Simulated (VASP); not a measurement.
# AgSb2 (P4/mmm) in VASP: relaxation of cell and atoms with PBE

Aim: the relaxation of cell and atoms of AgSb2 with PBE.

Program: VASP 6.6.1. These are calculated values, not measurements. Logs are shortened: lines on timing, memory, paths and dates and some standing lists are left out, and cuts for length are marked.

### Step 1. The cell of the first run

Symmetry: P4/mmm, No. 123, tetragonal system. The conventional cell has a = 4.487 Å, b = 4.487 Å, c = 3.800 Å, α = 90.00°, β = 90.00°, γ = 90.00°. Ag (site symmetry 4/mmm) has 8 Sb at 2.94 Å and 2 Ag at 3.80 Å within 3.9 Å. Within 3.9 Å of Sb (site symmetry mmm) lie 4 Ag at 2.94 Å and 6 Sb at 3.17 to 3.80 Å.

### Step 2. Relaxation of cell and atoms, PBE

Input file INCAR:

```
PREC     = Accurate       # precision mode
ENCUT    = 500            # plane-wave cutoff, eV
EDIFF    = 1E-7           # SCF threshold, eV
ISMEAR   = 0              # smearing method
SIGMA    = 0.1            # smearing width, eV
LREAL    = F              # projectors in reciprocal space
LASPH    = T              # aspherical terms in the spheres
NELM     = 120            # most SCF steps
ALGO     = Normal         # electronic algorithm
ISIF     = 3              # what is computed and relaxed
LWAVE    = F              # write WAVECAR
LCHARG   = F              # write CHGCAR
GGA      = PE             # functional
IBRION   = 2              # ionic algorithm
NSW      = 90             # ionic steps
EDIFFG   = -0.04          # ionic threshold
GGA_COMPAT= F            
NELMIN   = 4
```

Input file KPOINTS:

```
Automatic mesh
0
Gamma
  4 4 4
```

Input file POSCAR:

```
AgSb2
1.0
    4.4868357700      0.0000000000      0.0000000000
    0.0000000000      4.4868357700      0.0000000000
    0.0000000000      0.0000000000      3.8003558700
Ag Sb
1 2
Direct
    0.0000000000      0.0000000000      0.5000000000
    0.0000000000      0.5000000000      0.0000000000
    0.5000000000      0.0000000000      0.0000000000
```

Potentials or basis: VASP PAW PBE potentials, release 64 (Ag, Sb).

Started as:

```
$ cat potpaw_PBE.64/Ag/POTCAR potpaw_PBE.64/Sb/POTCAR > POTCAR
$ mpirun -np 1 vasp_std > vasp.out
```

OUTCAR:

```text
PREC = Accurate
   ENCUT = 500
   EDIFF = 1E-7
   ISMEAR = 0
   LREAL = F
   LASPH = T
   NELM = 120
   ISIF = 3
   GGA = PE
   IBRION = 2
   NSW = 90
   EDIFFG = -0.04
   NELMIN = 4

 ion  position               nearest neighbor table
   1  0.000  0.000  0.500-   2 2.94   3 2.94   2 2.94   3 2.94   2 2.94   2 2.94   3 2.94   3 2.94

   2  0.000  0.500  0.000-   1 2.94   1 2.94   1 2.94   1 2.94   3 3.17   3 3.17   3 3.17   3 3.17

   3  0.500  0.000  0.000-   1 2.94   1 2.94   1 2.94   1 2.94   2 3.17   2 3.17   2 3.17   2 3.17

  LATTYP: Found a simple tetragonal cell.
 ALAT       =     4.4868357700
 C/A-ratio  =     0.8470013312

  Lattice vectors:

 A1 = (   4.4868357700,   0.0000000000,   0.0000000000)
 A2 = (   0.0000000000,   4.4868357700,   0.0000000000)
 A3 = (   0.0000000000,   0.0000000000,   3.8003558700)

Analysis of symmetry for initial positions (statically):
=====================================================================
 Subroutine PRICEL returns:
 Original cell was already a primitive cell.

 Routine SETGRP: Setting up the symmetry group for a
 simple tetragonal supercell.

 Subroutine GETGRP returns: Found 16 space group operations
 (whereof 16 operations were pure point group operations)
 out of a pool of 16 trial point group operations.

The static configuration has the point symmetry D_4h.

Analysis of symmetry for dynamics (positions and initial velocities):
=====================================================================
 Subroutine PRICEL returns:
 Original cell was already a primitive cell.

 Routine SETGRP: Setting up the symmetry group for a
 simple tetragonal supercell.

 Subroutine GETGRP returns: Found 16 space group operations
 (whereof 16 operations were pure point group operations)
 out of a pool of 16 trial point group operations.

The dynamic configuration has the point symmetry D_4h.

 Subroutine INISYM returns: Found 16 space group operations
 (whereof 16 operations are pure point group operations),
 and found     1 'primitive' translations

----------------------------------------------------------------------------------------

                                     Primitive cell

  volume of cell :      76.5076

  direct lattice vectors                    reciprocal lattice vectors
     4.486835770  0.000000000  0.000000000     0.222874215  0.000000000  0.000000000
     0.000000000  4.486835770  0.000000000     0.000000000  0.222874215  0.000000000
     0.000000000  0.000000000  3.800355870     0.000000000  0.000000000  0.263133252

  length of vectors
     4.486835770  4.486835770  3.800355870     0.222874215  0.222874215  0.263133252

  position of ions in fractional coordinates (direct lattice)
     0.000000000  0.000000000  0.500000000
     0.000000000  0.500000000  0.000000000
     0.500000000  0.000000000  0.000000000

  ion indices of the primitive-cell ions
   primitive index   ion index
                 1           1
                 2           2
                 3           3

----------------------------------------------------------------------------------------

 KPOINTS: Automatic mesh

Automatic generation of k-mesh.
 Grid dimensions read from file:
 generate k-points for:    4    4    4

 Generating k-lattice:

  Cartesian coordinates                     Fractional coordinates (reciprocal lattice)
     0.055718554  0.000000000  0.000000000     0.250000000  0.000000000  0.000000000
     0.000000000  0.055718554  0.000000000     0.000000000  0.250000000  0.000000000
     0.000000000  0.000000000  0.065783313     0.000000000  0.000000000  0.250000000

  Length of vectors
     0.055718554  0.055718554  0.065783313

  Shift w.r.t. Gamma in fractional coordinates (k-lattice)
     0.000000000  0.000000000  0.000000000

 Subroutine IBZKPT returns following result:
 ===========================================

 Found     18 irreducible k-points:

 Following reciprocal coordinates:
            Coordinates               Weight
  0.000000  0.000000  0.000000      1.000000
  0.250000  0.000000  0.000000      4.000000
  0.500000  0.000000  0.000000      2.000000
  0.250000  0.250000  0.000000      4.000000
  0.500000  0.250000  0.000000      4.000000
  0.500000  0.500000  0.000000      1.000000
[... 10 lines left out ...]
  0.500000  0.250000  0.500000      4.000000
  0.500000  0.500000  0.500000      1.000000
   k-points           NKPTS =     18   k-points in BZ     NKDIM =     18   number of bands    NBANDS=     14
   number of dos      NEDOS =    301   number of ions     NIONS =      3
   total plane-waves  NPLWV =  36288
   dimension x,y,z NGX =    36 NGY =   36 NGZ =   28
   dimension x,y,z NGXF=    72 NGYF=   72 NGZF=   56
   ions per type =               1   2
   NGX,Y,Z   is equivalent  to a cutoff of  13.34, 13.34, 12.25 a.u.
   NGXF,Y,Z  is equivalent  to a cutoff of  26.68, 26.68, 24.50 a.u.
 SYSTEM =  unknown system
   PREC   = accura    normal or accurate (medium, high low for compatibility)
   ISTART =      0    job   : 0-new  1-cont  2-samecut
   ICHARG =      2    charge: 1-file 2-atom 10-const
   ISPIN  =      1    spin polarized calculation?
   LNONCOLLINEAR =      F non collinear calculations
   LSORBIT =      F    spin-orbit coupling
   LASPH  =      T    aspherical Exc in radial PAW
   ENCUT  =  500.0 eV  36.75 Ry    6.06 a.u.   8.18  8.18  6.93*2*pi/ulx,y,z
   NELM   =    120;   NELMIN=  4; NELMDL= -5     # of ELM steps
   EDIFF  = 0.1E-06   stopping-criterion for ELM
   LREAL  =      F    real-space projection
   EDIFFG = -.4E-01   stopping-criterion for IOM
   NSW    =     90    number of steps for IOM
   IBRION =      2    ionic relax: 0-MD 1-quasi-New 2-CG
   NFREE  =      1    steps in history (QN), initial steepest desc. (CG)
   ISIF   =      3    stress and relaxation
   ISYM   =      2    0-nonsym 1-usesym 2-fastsym
   POTIM  = 0.5000    time-step for ionic-motion
   TEBEG  =    0.0;   TEEND  =   0.0 temperature during run
   PSTRESS=    0.0 pullay stress
   NELECT =      21.0000    total number of electrons
   NUPDOWN=      -1.0000    fix difference up-down
   EMIN   =  10.00;   EMAX   =-10.00  energy-range for DOS
   EFERMI =   0.00;   METHOD = LEGACY
   ISMEAR =     0;   SIGMA  =   0.10  broadening in eV -4-tet -1-fermi 0-gaus
   EFERMI_NEDOS =   21; number of points for ismear=-14 and -15
   IALGO  =     38    algorithm
   IMIX   =      4    mixing-type and parameters
     AMIX     =   0.40;   BMIX     =  1.00
     AMIX_MAG =   1.60;   BMIX_MAG =  1.00
  volume/ion in A,a.u.               =      25.50       172.10
  Fermi-wavevector in a.u.,A,eV,Ry     =   1.063930  2.010536 15.401075  1.131947
  Thomas-Fermi vector in A             =   2.199431
   LORBIT       =      0    0 simple, 1 ext, 2 COOP (PROOUT), +10 PAW based schemes
   GGA     = PE    functional components
   LHFCALC =     F    Hartree Fock is set to
   AEXX    =    0.0000 exact exchange contribution
   IVDW    =     0    specifies the selected vdW correction
   LEPSILON=     F    determine dielectric tensor
   LRPA    =     F    only Hartree local field effects (RPA)
 conjugate gradient relaxation of ions
 non-spin polarized calculation
 Gauss-broadening in eV      SIGMA  =   0.10
  energy-cutoff  :      500.00
  volume of cell :       76.51
 maximum number of plane-waves:      1956
 NGX is ok and might be reduce to    36
   NGX = 17   NGY = 17   NGZ = 13

--------------------------------------- Ionic step        1  -------------------------------------------

 number of electron      21.0000000 magnetization

 Free energy of the ion-electron system (eV)
  ---------------------------------------------------
  ext. energy  EPLUGINS =         0.00000000
  ---------------------------------------------------
  free energy    TOTEN  =       -10.43307496 eV

  energy without entropy =      -10.42441279  energy(sigma->0) =      -10.42874387

 E-fermi :   7.3637     XC(G=0): -10.1546

 val. band max:        7.3376924760   @ k =   0.2500   0.2500   0.2500
 cond. band min:       7.4877448534   @ k =   0.5000   0.0000   0.2500
 fundamental gap:      0.1500523775
 Fermi energy:         7.3636859468

 k-point     1 :       0.0000    0.0000    0.0000
  band No.  band energies     occupation
      1      -4.5262      2.00000
      2      -0.2241      2.00000
      3       2.2387      2.00000
      4       2.5842      2.00000
      5       2.5842      2.00000
      6       2.7404      2.00000
      7       3.8542      2.00000
      8       3.9390      2.00000
      9       3.9390      2.00000
     10       6.5924      2.00000
     11       8.5077      0.00000
     12      10.4389      0.00000
     13      10.4389      0.00000
     14      10.6084      0.00000

 k-point     2 :       0.2500    0.0000    0.0000
  band No.  band energies     occupation
      1      -4.0840      2.00000
      2      -1.0562      2.00000
      3       2.0481      2.00000
      4       2.4053      2.00000
      5       2.5855      2.00000
      6       2.6081      2.00000
      7       2.8003      2.00000
      8       4.5476      2.00000
      9       5.4758      2.00000
     10       7.1945      1.98328
[... 407 lines left out ...]
 POSITION                                       TOTAL-FORCE (eV/Angst)
 -----------------------------------------------------------------------------------
      0.00000      4.54345      1.97755         0.000000     -0.000000      0.000000
      0.00000      2.27172     -0.00000         0.000000      0.000000      0.000000
      2.27172      0.00000      0.00000         0.000000      0.000000      0.000000
 -----------------------------------------------------------------------------------
    total drift:                                0.000000      0.000000      0.000000

  FREE ENERGIE OF THE ION-ELECTRON SYSTEM (eV)
  ---------------------------------------------------
  free  energy   TOTEN  =       -10.5121324811 eV

  energy  without entropy=      -10.5033446036  energy(sigma->0) =      -10.50773854

--------------------------------------- Ionic step        5  -------------------------------------------

 number of electron      20.9999993 magnetization

 Free energy of the ion-electron system (eV)
  ---------------------------------------------------
  ext. energy  EPLUGINS =         0.00000000
  ---------------------------------------------------
  free energy    TOTEN  =       -10.51363130 eV

  energy without entropy =      -10.50430802  energy(sigma->0) =      -10.50896966

 E-fermi :   6.5929     XC(G=0):  -9.8551

 val. band max:        6.5718238645   @ k =   0.2500   0.2500   0.2500
 cond. band min:       6.7057899018   @ k =   0.2500   0.2500   0.0000
 fundamental gap:      0.1339660374
 Fermi energy:         6.5929121348

 k-point     1 :       0.0000    0.0000    0.0000
  band No.  band energies     occupation
      1      -4.9283      2.00000
      2      -0.6884      2.00000
      3       1.8070      2.00000
      4       2.0565      2.00000
      5       2.0565      2.00000
      6       2.2381      2.00000
      7       3.0613      2.00000
      8       3.4514      2.00000
      9       3.4514      2.00000
     10       5.5140      2.00000
     11       7.6136      0.00000
     12       9.4131      0.00000
     13       9.7512      0.00000
     14       9.7512      0.00000

 k-point     2 :       0.2500    0.0000    0.0000
  band No.  band energies     occupation
      1      -4.4990      2.00000
      2      -1.5505      2.00000
      3       1.6375      2.00000
      4       1.8801      2.00000
      5       2.0583      2.00000
      6       2.1294      2.00000
      7       2.2954      2.00000
      8       4.0335      2.00000
      9       4.7415      2.00000
     10       6.0973      2.00000
[... 296 lines left out ...]
 POSITION                                       TOTAL-FORCE (eV/Angst)
 -----------------------------------------------------------------------------------
      0.00000     -0.00000      1.99037         0.000000     -0.000000      0.000000
      0.00000      2.26305      0.00000         0.000000      0.000000      0.000000
      2.26305      0.00000      0.00000         0.000000      0.000000      0.000000
 -----------------------------------------------------------------------------------
    total drift:                                0.000000     -0.000000      0.000000

  FREE ENERGIE OF THE ION-ELECTRON SYSTEM (eV)
  ---------------------------------------------------
  free  energy   TOTEN  =       -10.5136313021 eV

  energy  without entropy=      -10.5043080196  energy(sigma->0) =      -10.50896966

 reached required accuracy - stopping structural energy minimisation
```

Run time: 1.8 min. Hardware: 1 thread of Intel Xeon (Emerald Rapids), shared host; peak memory 0.2 GiB.

What came out:

```
Free energy                           : -10.5136 eV
Relaxed volume                        : 27.18 Å³/atom
Relaxed cell                          : a = 4.526 Å, b = 4.526 Å, c = 3.981 Å, α = 90.00°, β = 90.00°, γ = 90.00°
Space group after relaxing (to 0.1 Å) : P4/mmm (No. 123)
Energy gained by relaxing             : 26.9 meV/atom
Ionic steps                           : 5
Pressure after relaxing               : 0.1 GPa
Band gap on the k mesh                : zero (an odd number of electrons rules out a gap without spin polarisation)
```

Stress tensor (GPa, compression positive):
```
0.00 0.00 0.00
0.00 0.00 0.00
0.00 0.00 0.17
```

The path:
```
step  energy change (eV)  largest force (eV/Å)  pressure (GPa)  volume (Å³)
   1              0.0000                0.0000            4.39        76.51
   2             -0.0570                0.0000           -1.98        84.49
   3             -0.0727                0.0000           -0.22        81.77
   4             -0.0791                0.0000           -0.07        81.64
   5             -0.0806                0.0000            0.06        81.55
```

Final structure:
```cif
data_structure
_symmetry_space_group_name_H-M 'P 1'
_symmetry_Int_Tables_number 1
_cell_length_a 4.5261
_cell_length_b 4.5261
_cell_length_c 3.9807
_cell_angle_alpha 90.000
_cell_angle_beta 90.000
_cell_angle_gamma 90.000
_cell_volume 81.55
loop_
_atom_site_label
_atom_site_type_symbol
_atom_site_fract_x
_atom_site_fract_y
_atom_site_fract_z
_atom_site_occupancy
Ag1 Ag 0.00000 0.00000 0.50000 1
Sb1 Sb 0.00000 0.50000 0.00000 1
Sb2 Sb 0.50000 0.00000 0.00000 1
```

Levels at points of the mesh, in eV from the Fermi level:
```tsv
k point	band 9	band 10	band 11	band 12	band 13	band 14
(0.00, 0.00, 0.00)	-3.14	-1.08	1.02	2.82	3.16	3.16
(0.50, 0.00, 0.00)	-0.80	-0.23	-0.19	0.35	1.76	4.40
(0.50, 0.50, 0.00)	-3.25	2.06	2.06	5.09	5.41	5.54
(0.00, 0.00, 0.50)	-1.09	-1.09	1.10	2.87	3.57	3.57
(0.50, 0.00, 0.50)	-3.09	-0.47	-0.09	0.54	0.92	4.53
(0.50, 0.50, 0.50)	-3.72	-2.67	-2.67	-0.78	3.17	5.27
```

Caveat: the k points lie up to 0.39 Å⁻¹ apart in the final cell, too coarse for converged energies and pressures of a metal; spin-orbit coupling is left out, which moves the levels of the heavy elements; an odd number of electrons without spin polarisation forces a metal; a magnetic or distorted state may lie lower.

The gap in the log of VASP goes by the Fermi energy; the results here count the filled bands.